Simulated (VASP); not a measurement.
Crystal: NaI.

```xyz
2
Lattice="4.0405 0.0000 0.0000 0.0000 4.0405 0.0000 0.0000 0.0000 4.0405" Properties=species:S:1:pos:R:3 pbc="T T T"
Na    0.0000    0.0000    0.0000
I     2.0203    2.0203    2.0203
```

Base run:

| Property | Result |
| --- | --- |
| Program | VASP 6.6.1 |
| Functional | HSE06 |
| Potentials or basis | VASP PAW PBE potentials, release 64 (Na_pv, I) |
| Cutoff | 400 eV |
| k mesh | 4 × 4 × 4 |
| Occupations | gaussian, width 0.01 eV |
| Spin | no spin polarisation |

Its results: band gap on the k mesh 3.22 eV (least direct gap 3.68 eV); pressure 0.1 GPa.

Problem. The run is repeated on the same cell with these changes: functional from HSE06 to PBE; cutoff from 400 eV to 500 eV; k mesh from 4 × 4 × 4 to 2 × 2 × 2. What comes out?

Solution. Band gap on the k mesh 2.11 eV (least direct gap 2.55 eV); pressure 4.3 GPa.

Several settings changed at once.

Caveats: some runs use coarse meshes; the structure was generated, so it needn't be the stable form of NaI; spin-orbit coupling is left out, which moves the levels of the heavy elements; the PAW data sets were made with another functional, which shifts forces and pressure a little (at least some runs).

A k mesh can miss the band edges.

Wall times with 2 atoms in the input: PBE single point, 5.1 s; HSE06 single point, 2.9 min. They ran on one MPI rank of Intel Xeon Platinum 8259CL (Skylake/Cascade Lake). Launch command: `mpirun -np 1 vasp_std > vasp.out`. Each time covers all that its run computed. The hosts were shared, so the times are rough.
